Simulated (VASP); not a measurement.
# TmGa3Hg3As2N4 (P1) in VASP: relaxation of cell and atoms with PBE

Aim: the relaxation of cell and atoms of TmGa3Hg3As2N4 with PBE.

All numbers are computed with VASP 6.6.1; they aren't measurements. Logs are shortened: lines on timing, memory, paths and dates and some standing lists are left out, and cuts for length are marked.

## 1. The cell of the first run

The typed cell holds 13 atoms: a = 3.154 Å, b = 8.124 Å, c = 9.768 Å, α = 86.32°, β = 80.98°, γ = 89.89°.

## 2. Relaxation of cell and atoms, PBE

INCAR

```
SYSTEM = TmGa3Hg3As2N4
PREC = Accurate
ENCUT = 600
EDIFF = 1E-7
ISMEAR = 0
SIGMA = 0.1
LREAL = .FALSE.
LASPH = .TRUE.
NELM = 200
ALGO = Normal
ISIF = 3
LWAVE = .FALSE.
LCHARG = .FALSE.
GGA = PE
IBRION = 2
NSW = 100
EDIFFG = -0.01
GGA_COMPAT = .FALSE.
NELMIN = 4
LMAXMIX = 6
KPAR = 4
```

KPOINTS

```
regular mesh
0
G
  10 4 4
  0 0 0
```

POSCAR

```
TmGa3Hg3As2N4
1.0
    3.1535592203      0.0000000000      0.0000000000
    0.0158918389      8.1239546581      0.0000000000
    1.5315756419      0.6239592871      9.6270045144
Tm Ga Hg As N
1 3 3 2 4
Direct
    0.9445885969      0.9642989070      0.0362424464
    0.9322808845      0.3265607188      0.0605792399
    0.0325759604      0.6925633317      0.8551880749
    0.5501559782      0.3320373259      0.8192500084
    0.7547339636      0.2996534116      0.4134324870
    0.3491553953      0.6450843033      0.2291831756
    0.1679150157      0.7898359484      0.5861948417
    0.3054286648      0.9359607453      0.3133296983
    0.6393407029      0.1333758643      0.6401189542
    0.0230506384      0.4543108795      0.8740591281
    0.8522749434      0.4425678640      0.2230172953
    0.4912987417      0.7998680737      0.9393880366
    0.4572005143      0.1838826264      0.0100176135
```

Potentials or basis: VASP PAW PBE potentials, release 64 (Tm_3, Ga_d, Hg, As, N), 4f in core.

Run with:

```console
> cat potpaw_PBE.64/Tm_3/POTCAR potpaw_PBE.64/Ga_d/POTCAR potpaw_PBE.64/Hg/POTCAR potpaw_PBE.64/As/POTCAR potpaw_PBE.64/N/POTCAR > POTCAR
> mpirun -np 4 vasp_std > vasp.out
```

OUTCAR:

```text
SYSTEM = TmGa3Hg3As2N4
   PREC = Accurate
   ENCUT = 600
   EDIFF = 1E-7
   ISMEAR = 0
   LREAL = .FALSE.
   LASPH = .TRUE.
   NELM = 200
   ISIF = 3
   GGA = PE
   IBRION = 2
   NSW = 100
   EDIFFG = -0.01
   NELMIN = 4

 ion  position               nearest neighbor table
   1  0.945  0.964  0.036-  12 2.30  12 2.31  13 2.38  13 2.38   3 2.90   2 2.97   8 3.09   8 3.11
                             6 3.47   6 3.48
   2  0.932  0.327  0.061-  11 1.88  10 2.02  13 2.03  13 2.04   4 2.81   4 2.81   1 2.97   5 3.40

   3  0.033  0.693  0.855-  10 1.93  12 2.00  12 2.00   7 2.66   1 2.90
   4  0.550  0.332  0.819-  10 1.95  10 1.95  13 2.13   9 2.44   2 2.81   2 2.81
   5  0.755  0.300  0.413-  11 2.11   9 2.50   2 3.40   6 3.58   6 3.60
   6  0.349  0.645  0.229-  11 2.28  11 2.28   8 2.55   1 3.47   1 3.48   5 3.58   5 3.60   7 3.71

   7  0.168  0.790  0.586-   3 2.66   8 2.82   9 3.28   9 3.28   6 3.71
   8  0.305  0.936  0.313-   6 2.55   7 2.82   1 3.09   1 3.11
   9  0.639  0.133  0.640-   4 2.44   5 2.50   7 3.28   7 3.28
  10  0.023  0.454  0.874-   3 1.93   4 1.95   4 1.95   2 2.02
  11  0.852  0.443  0.223-   2 1.88   5 2.11   6 2.28   6 2.28
  12  0.491  0.800  0.939-   3 2.00   3 2.00   1 2.30   1 2.31
  13  0.457  0.184  0.010-   2 2.03   2 2.04   4 2.13   1 2.38   1 2.38

  LATTYP: Found a triclinic cell.
 ALAT       =     9.7680225767
 B/A-ratio  =     0.3228452018
 C/A-ratio  =     0.8316903588
 COS(alpha) =     0.0019561666
 COS(beta)  =     0.0641843429
 COS(gamma) =     0.1567948507

  Lattice vectors:

 A1 = (   1.5315756419,   0.6239592871,   9.6270045144)
 A2 = (   3.1535592203,   0.0000000000,   0.0000000000)
 A3 = (   0.0158918389,   8.1239546581,   0.0000000000)

Analysis of symmetry for initial positions (statically):
=====================================================================
 Subroutine PRICEL returns:
 Original cell was already a primitive cell.

 Routine SETGRP: Setting up the symmetry group for a
 triclinic supercell.

 Subroutine GETGRP returns: Found  1 space group operations
 (whereof  1 operations were pure point group operations)
 out of a pool of  2 trial point group operations.

The static configuration has the point symmetry C_1 .

Analysis of symmetry for dynamics (positions and initial velocities):
=====================================================================
 Subroutine PRICEL returns:
 Original cell was already a primitive cell.

 Routine SETGRP: Setting up the symmetry group for a
 triclinic supercell.

 Subroutine GETGRP returns: Found  1 space group operations
 (whereof  1 operations were pure point group operations)
 out of a pool of  2 trial point group operations.

The dynamic configuration has the point symmetry C_1 .

 Subroutine INISYM returns: Found  1 space group operations
 (whereof  1 operations are pure point group operations),
 and found     1 'primitive' translations

----------------------------------------------------------------------------------------

                                     Primitive cell

  volume of cell :     246.6378

  direct lattice vectors                    reciprocal lattice vectors
     3.153559220  0.000000000  0.000000000     0.317102020 -0.000620306 -0.050408067
     0.015891839  8.123954658  0.000000000     0.000000000  0.123092760 -0.007978065
     1.531575642  0.623959287  9.627004514     0.000000000  0.000000000  0.103874471

  length of vectors
     3.153559220  8.123970202  9.768022577     0.321084178  0.123351032  0.103874471

  position of ions in fractional coordinates (direct lattice)
     0.944588597  0.964298907  0.036242446
     0.932280885  0.326560719  0.060579240
     0.032575960  0.692563332  0.855188075
     0.550155978  0.332037326  0.819250008
     0.754733964  0.299653412  0.413432487
     0.349155395  0.645084303  0.229183176
     0.167915016  0.789835948  0.586194842
     0.305428665  0.935960745  0.313329698
     0.639340703  0.133375864  0.640118954
     0.023050638  0.454310879  0.874059128
     0.852274943  0.442567864  0.223017295
     0.491298742  0.799868074  0.939388037
     0.457200514  0.183882626  0.010017613

  ion indices of the primitive-cell ions
[... 32 lines left out ...]

  Shift w.r.t. Gamma in fractional coordinates (k-lattice)
     0.000000000  0.000000000  0.000000000

 Subroutine IBZKPT returns following result:
 ===========================================

 Found     84 irreducible k-points:

 Following reciprocal coordinates:
            Coordinates               Weight
  0.000000  0.000000  0.000000      1.000000
  0.100000  0.000000 -0.000000      2.000000
  0.200000  0.000000 -0.000000      2.000000
  0.300000  0.000000  0.000000      2.000000
  0.400000  0.000000  0.000000      2.000000
  0.500000  0.000000  0.000000      1.000000
[... 16 lines left out ...]
  0.000000  0.000000  0.250000      2.000000
  0.100000  0.000000  0.250000      2.000000
 [... further k-points ...]
   k-points           NKPTS =     84   k-points in BZ     NKDIM =     84   number of bands    NBANDS=     68
   number of dos      NEDOS =    301   number of ions     NIONS =     13
   total plane-waves  NPLWV = 156800
   dimension x,y,z NGX =    28 NGY =   70 NGZ =   80
   dimension x,y,z NGXF=    56 NGYF=  140 NGZF=  160
   ions per type =               1   3   3   2   4
   NGX,Y,Z   is equivalent  to a cutoff of  14.76, 14.32, 13.62 a.u.
   NGXF,Y,Z  is equivalent  to a cutoff of  29.52, 28.65, 27.23 a.u.
 SYSTEM =  TmGa3Hg3As2N4
   PREC   = accura    normal or accurate (medium, high low for compatibility)
   ISTART =      0    job   : 0-new  1-cont  2-samecut
   ICHARG =      2    charge: 1-file 2-atom 10-const
   ISPIN  =      1    spin polarized calculation?
   LNONCOLLINEAR =      F non collinear calculations
   LSORBIT =      F    spin-orbit coupling
   LASPH  =      T    aspherical Exc in radial PAW
   ENCUT  =  600.0 eV  44.10 Ry    6.64 a.u.   6.30 16.23 19.51*2*pi/ulx,y,z
   NELM   =    200;   NELMIN=  4; NELMDL= -5     # of ELM steps
   EDIFF  = 0.1E-06   stopping-criterion for ELM
   LREAL  =      F    real-space projection
   EDIFFG = -.1E-01   stopping-criterion for IOM
   NSW    =    100    number of steps for IOM
   IBRION =      2    ionic relax: 0-MD 1-quasi-New 2-CG
   NFREE  =      1    steps in history (QN), initial steepest desc. (CG)
   ISIF   =      3    stress and relaxation
   ISYM   =      2    0-nonsym 1-usesym 2-fastsym
   POTIM  = 0.5000    time-step for ionic-motion
   TEBEG  =    0.0;   TEEND  =   0.0 temperature during run
   PSTRESS=    0.0 pullay stress
   NELECT =     114.0000    total number of electrons
   NUPDOWN=      -1.0000    fix difference up-down
   EMIN   =  10.00;   EMAX   =-10.00  energy-range for DOS
   EFERMI =   0.00;   METHOD = LEGACY
   ISMEAR =     0;   SIGMA  =   0.10  broadening in eV -4-tet -1-fermi 0-gaus
   EFERMI_NEDOS =   21; number of points for ismear=-14 and -15
   IALGO  =     38    algorithm
   IMIX   =      4    mixing-type and parameters
     AMIX     =   0.40;   BMIX     =  1.00
     AMIX_MAG =   1.60;   BMIX_MAG =  1.00
  volume/ion in A,a.u.               =      18.97       128.03
  Fermi-wavevector in a.u.,A,eV,Ry     =   1.265775  2.391968 21.799074  1.602187
  Thomas-Fermi vector in A             =   2.399011
   LORBIT       =      0    0 simple, 1 ext, 2 COOP (PROOUT), +10 PAW based schemes
   GGA     = PE    functional components
   LHFCALC =     F    Hartree Fock is set to
   AEXX    =    0.0000 exact exchange contribution
   IVDW    =     0    specifies the selected vdW correction
   LEPSILON=     F    determine dielectric tensor
   LRPA    =     F    only Hartree local field effects (RPA)
 conjugate gradient relaxation of ions
 non-spin polarized calculation
 Gauss-broadening in eV      SIGMA  =   0.10
  energy-cutoff  :      600.00
  volume of cell :      246.64
 maximum number of plane-waves:      8267
 NGX is ok and might be reduce to    28
   NGX = 13   NGY = 33   NGZ = 39

--------------------------------------- Ionic step        1  -------------------------------------------

 number of electron     114.0000011 magnetization

 Free energy of the ion-electron system (eV)
  ---------------------------------------------------
  ext. energy  EPLUGINS =         0.00000000
  ---------------------------------------------------
  free energy    TOTEN  =       -57.79007038 eV

  energy without entropy =      -57.77786115  energy(sigma->0) =      -57.78396577

------------------------ aborting loop because EDIFF is reached ----------------------------------------

  FORCE on cell =-STRESS in cart. coord.  units (eV):
  Direction    XX          YY          ZZ          XY          YZ          ZX
  --------------------------------------------------------------------------------------
  -------------------------------------------------------------------------------------
  Total       -0.0610269      0.9430410      0.9524476     -0.0706371     -0.2754484      0.0499293
  in kB       -0.3964352      6.1260636      6.1871698     -0.4588636     -1.7893331      0.3243444
  external PRESSURE =       3.9722661 kB  Pullay stress =       0.0000000 kB
[... 122 lines left out ...]
  FREE ENERGIE OF THE ION-ELECTRON SYSTEM (eV)
  ---------------------------------------------------
  free  energy   TOTEN  =       -57.7967809654 eV

  energy  without entropy=      -57.7848876660  energy(sigma->0) =      -57.79083432

[... ionic steps 4 to 17 ...]

--------------------------------------- Ionic step       18  -------------------------------------------

 number of electron     113.9999999 magnetization

------------------------ aborting loop because EDIFF is reached ----------------------------------------
[... 89 lines left out ...]
--------------------------------------- Ionic step       20  -------------------------------------------

 number of electron     113.9999998 magnetization

 Free energy of the ion-electron system (eV)
  ---------------------------------------------------
  ext. energy  EPLUGINS =         0.00000000
  ---------------------------------------------------
  free energy    TOTEN  =       -57.80355422 eV

  energy without entropy =      -57.79287085  energy(sigma->0) =      -57.79821253

 E-fermi :   3.1989     XC(G=0): -10.0175

 val. band max:        3.1688463213   @ k =   0.0000   0.5000   0.5000
 cond. band min:       3.2403156905   @ k =   0.2000   0.5000   0.0000
 fundamental gap:      0.0714693692
 Fermi energy:         3.1988632570

 k-point     1 :       0.0000    0.0000    0.0000
  band No.  band energies     occupation
      1     -21.9496      2.00000
      2     -21.9382      2.00000
      3     -21.3570      2.00000
      4     -13.0197      2.00000
      5     -12.2867      2.00000
      6     -12.0240      2.00000
[... 1693 lines left out ...]
     67       7.6631      0.00000
     68       7.9012      0.00000

 [... further k-points ...]

------------------------ aborting loop because EDIFF is reached ----------------------------------------

  FORCE on cell =-STRESS in cart. coord.  units (eV):
  Direction    XX          YY          ZZ          XY          YZ          ZX
  --------------------------------------------------------------------------------------
  -------------------------------------------------------------------------------------
  Total       -0.0081327      0.0132650      0.0041433      0.0036359     -0.0036631      0.0008078
  in kB       -0.0523473      0.0853817      0.0266686      0.0234029     -0.0235782      0.0051994
  external PRESSURE =       0.0199010 kB  Pullay stress =       0.0000000 kB
[... 28 lines left out ...]
  FREE ENERGIE OF THE ION-ELECTRON SYSTEM (eV)
  ---------------------------------------------------
  free  energy   TOTEN  =       -57.8035542198 eV

  energy  without entropy=      -57.7928708486  energy(sigma->0) =      -57.79821253

 reached required accuracy - stopping structural energy minimisation
```

Wall time 75 min (4 MPI ranks of Intel Xeon 6975P-C (Granite Rapids), shared host); peak memory 1.6 GiB.

Results:

- Free energy: -57.8036 eV
- Relaxed volume: 19.15 Å³/atom
- Relaxed cell: a = 3.150 Å, b = 8.160 Å, c = 9.827 Å, α = 86.66°, β = 80.84°, γ = 90.00°
- Space group after relaxing (to 0.1 Å): Cm (No. 8)
- Energy gained by relaxing: 1.0 meV/atom
- Ionic steps: 20
- Pressure after relaxing: 0.0 GPa
- Largest force after relaxing: 0.007 eV/Å
- Band gap on the k mesh: zero (bands 57 and 58 overlap by 1.86 eV)

Forces on the atoms (eV/Å):
```
Tm  -0.001  0.004 -0.004
Ga  -0.001  0.001 -0.001
Ga   0.000  0.000 -0.003
Ga   0.001 -0.003 -0.004
Hg   0.001 -0.006 -0.001
Hg  -0.001 -0.003  0.002
Hg   0.001  0.001 -0.001
As  -0.001  0.004  0.001
As   0.001  0.000  0.006
N    0.000  0.005  0.001
N   -0.002 -0.007  0.002
N    0.000  0.003  0.000
N    0.001 -0.001  0.003
```

Step by step:
| step | energy change (eV) | largest force (eV/Å) | pressure (GPa) | volume (Å³) |
| --- | --- | --- | --- | --- |
| 1 | 0.0000 | 0.2134 | 0.40 | 246.64 |
| 2 | -0.0067 | 0.1108 | -0.16 | 248.32 |
| 3 | -0.0067 | 0.1147 | -0.13 | 248.22 |
| 4 | -0.0091 | 0.0880 | -0.02 | 248.06 |
| 5 | -0.0098 | 0.0827 | 0.08 | 247.92 |
| 6 | -0.0114 | 0.0520 | 0.05 | 248.20 |
| 7 | -0.0115 | 0.0733 | 0.04 | 248.32 |
| 8 | -0.0123 | 0.0718 | -0.04 | 248.74 |
| 9 | -0.0123 | 0.0570 | -0.03 | 248.69 |
| 10 | -0.0129 | 0.0308 | -0.01 | 248.76 |
| 11 | -0.0130 | 0.0429 | 0.00 | 248.80 |
| 12 | -0.0132 | 0.0200 | 0.00 | 248.84 |
| 13 | -0.0133 | 0.0185 | 0.00 | 248.86 |
| 14 | -0.0134 | 0.0118 | 0.01 | 248.86 |
| 15 | -0.0134 | 0.0144 | 0.01 | 248.86 |
| 16 | -0.0134 | 0.0126 | -0.01 | 248.91 |
| 17 | -0.0134 | 0.0157 | -0.01 | 248.92 |
| 18 | -0.0135 | 0.0107 | 0.00 | 248.92 |
| 19 | -0.0135 | 0.0126 | 0.00 | 248.92 |
| 20 | -0.0135 | 0.0071 | 0.00 | 248.92 |

Final structure:
```yaml
crystal:
  lattice:
    - [3.14969, -0.00309, 0.00598]
    - [0.00789, 8.16028, -0.02298]
    - [1.54741, 0.59795, 9.68583]
  atoms:
    - { symbol: Tm, position: [0.94443, 0.96575, 0.03446] }
    - { symbol: Ga, position: [0.93136, 0.32714, 0.06069] }
    - { symbol: Ga, position: [0.03306, 0.69267, 0.85572] }
    - { symbol: Ga, position: [0.55032, 0.33380, 0.82096] }
    - { symbol: Hg, position: [0.75485, 0.30062, 0.41249] }
    - { symbol: Hg, position: [0.34809, 0.64336, 0.23160] }
    - { symbol: Hg, position: [0.16689, 0.78405, 0.58800] }
    - { symbol: As, position: [0.30576, 0.93377, 0.31278] }
    - { symbol: As, position: [0.64038, 0.13665, 0.63940] }
    - { symbol: N, position: [0.02331, 0.45519, 0.87536] }
    - { symbol: N, position: [0.85175, 0.44124, 0.22267] }
    - { symbol: N, position: [0.49222, 0.80086, 0.93802] }
    - { symbol: N, position: [0.45759, 0.18491, 0.00785] }
```

Caveat: spin-orbit coupling is left out, which moves the levels of the heavy elements; the 4f electrons are frozen in the core, so they carry no moment and show no levels; the run has no spin polarisation.

The gap in the log of VASP goes by the Fermi energy; the results here count the filled bands.